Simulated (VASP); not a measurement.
Input of a VASP 6.6.1 run:

The input INCAR:

```
SYSTEM = Ni
ALGO = Normal ; EDIFF = 1E-7
EDIFFG = -0.005 ; ENCUT = 600
GGA = PE ; IBRION = 2
ISIF = 3 ; ISMEAR = 0
ISPIN = 2 ; LASPH = .TRUE.
LCHARG = .FALSE. ; LMAXMIX = 4
LORBIT = 11 ; LREAL = .FALSE.
LWAVE = .FALSE. ; MAGMOM = 0.59
NELM = 150 ; NSW = 100
PREC = Accurate ; SIGMA = 0.1
```

KPOINTS

```
k-points
0
G
  22 22 22
  0 0 0
```

The input POSCAR:

```
Ni
1.0
   -1.3837154700      1.3837154700      1.3837154700
    1.3837154700     -1.3837154700      1.3837154700
    1.3837154700      1.3837154700     -1.3837154700
Ni
1
Direct
    0.0000000000      0.0000000000      0.0000000000
```

Potentials or basis: VASP PAW PBE potentials, release 64 (Ni).

Command:

```sh
$ cat potpaw_PBE.64/Ni/POTCAR > POTCAR
$ mpirun -np 1 vasp_std > vasp.out
```

What does it give for the net moment?

0.54 μB per cell.

Predict the space group after relaxing (to 0.1 Å).

Im-3m (No. 229).

Estimate the relaxed volume.

10.97 Å³/atom.

Estimate the site moments.

Ni +0.55 μB.

The path:
```tsv
step	energy change (eV)	largest force (eV/Å)	pressure (GPa)	volume (Å³)
1	0.0000	0.0000	7.14	10.60
2	-0.0012	0.0000	-5.73	11.34
3	-0.0080	0.0000	0.00	10.97
```

Run time: the PBE cell relaxation behind this took 1.7 min of wall time on one MPI rank of AMD EPYC 9R45 (Zen 5). The host was shared with other jobs.
